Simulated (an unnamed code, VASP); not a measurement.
## MgAl6N8: VASP beside the unnamed code

```
Al N Mg
1.0
    -3.11000   -5.38668    0.00000
     4.66500   -2.69334    0.00000
     0.00000    0.00000    4.98000
Al N Mg
6 8 1
Direct
  0.48789 0.68039 0.99679
  0.24360 0.12539 0.03887
  0.24848 0.83434 0.49928
  0.00355 0.67398 0.00087
  0.01139 0.33917 0.49819
  0.75414 0.82270 0.49675
  0.49760 0.69752 0.36026
  0.35544 0.38927 0.86355
  0.24206 0.15659 0.38709
  0.24265 0.84401 0.86917
  0.00613 0.66360 0.36870
  0.12750 0.38498 0.85585
  0.77364 0.15708 0.47769
  0.74736 0.72081 0.84802
  0.50857 0.34351 0.49492
```

Alike in both runs: functional PBE; k mesh 2 × 2 × 2; occupations fermi-dirac, width 0.05 eV; no spin polarisation.

The unnamed code relaxed the structure, and its values are those at the end. VASP's run is a single point on that final structure, the one shown.

|  | VASP | unnamed code |
| --- | --- | --- |
| version | VASP 6.6.1 | unnamed code |
| potentials or method | VASP PAW PBE potentials, release 64 (Al, N, Mg_sv), cutoff 520 eV | scalar-relativistic, plane waves, PAW |
| valence electrons in the cell | 68 | 68 |

```csv
,VASP,unnamed code,unnamed code less VASP
rms of the force components (eV/Å),0.027,0.006,-0.0211
```

The k mesh is coarse, so the values compare programs but aren't converged. Noted on VASP's run: the cutoff is short for stress, so the pressure is rough.

Run times:

|  | VASP | unnamed code |
| --- | --- | --- |
| wall time | not given | 60 s |
| run on | 1 core | 1 thread |
| processor | Intel Xeon Platinum 8488C (Sapphire Rapids) | Arm Neoverse V1 |
| launch command | `mpirun -np 1 vasp_std > vasp.out` | `dft run input.yaml --threads 1 --pin off --max-ram 3072MiB --backend cpu --events-out ev --progress --plain --runs-dir out` |

Each time is that of a single run on a shared host, so it is rough. The unnamed code's time covers its whole relaxation, of 14 steps. The unnamed code was a development build. These times show the scale of the cost.
